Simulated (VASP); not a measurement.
**Bi: single point with r2SCAN**

Bi:

```xyz
2
Lattice="3.4117 -2.9881 -0.0206 3.4117 2.9881 -0.0206 -1.2509 0.0000 3.0386" Properties=species:S:1:pos:R:3 pbc="T T T"
Bi    4.0858    0.0000    2.5273
Bi    1.4866    0.0000    0.4700
```

- Program: VASP 6.6.1
- Task: single point
- Functional: r2SCAN
- Potentials or basis: VASP PAW PBE potentials, release 64 (Bi_d)
- Cutoff: 520 eV
- k mesh: 6 × 6 × 9
- Occupations: fermi-dirac, width 0.05 eV
- Spin: no spin polarisation

```json
{
 "Pressure": "5.0 GPa",
 "Largest force": "0.003 eV/Å",
 "Band gap on the k mesh": "zero (bands 15 and 16 overlap by 5.17 eV)"
}
```

Forces in eV/Å, atoms in the order of the input:
```
Bi   0.003  0.000 -0.001
Bi  -0.003  0.000  0.001
```

Levels at points of the mesh, in eV from the Fermi level:
```
           k point  band 12  band 13  band 14  band 15  band 16  band 17  band 18  band 19
(0.00, 0.00, 0.00)    -9.31    -3.77    -3.29     2.95     3.31     4.39     4.53     4.80
(0.50, 0.00, 0.00)   -12.42    -1.39    -0.96    -0.81    -0.65     3.70     4.85     8.24
(0.50, 0.50, 0.00)   -11.64    -5.82    -5.82     2.96     4.49     6.08     6.79     9.65
```

Wall time 3.8 min on 1 thread of AMD EPYC 9R45 96-Core Processor (Zen 5), on a shared host, peak memory 0.21 GiB.

Caveat: the cell stands under pressure; the PAW data sets were made with another functional, which shifts forces and pressure a little; spin-orbit coupling is left out, which moves the levels of the heavy elements.
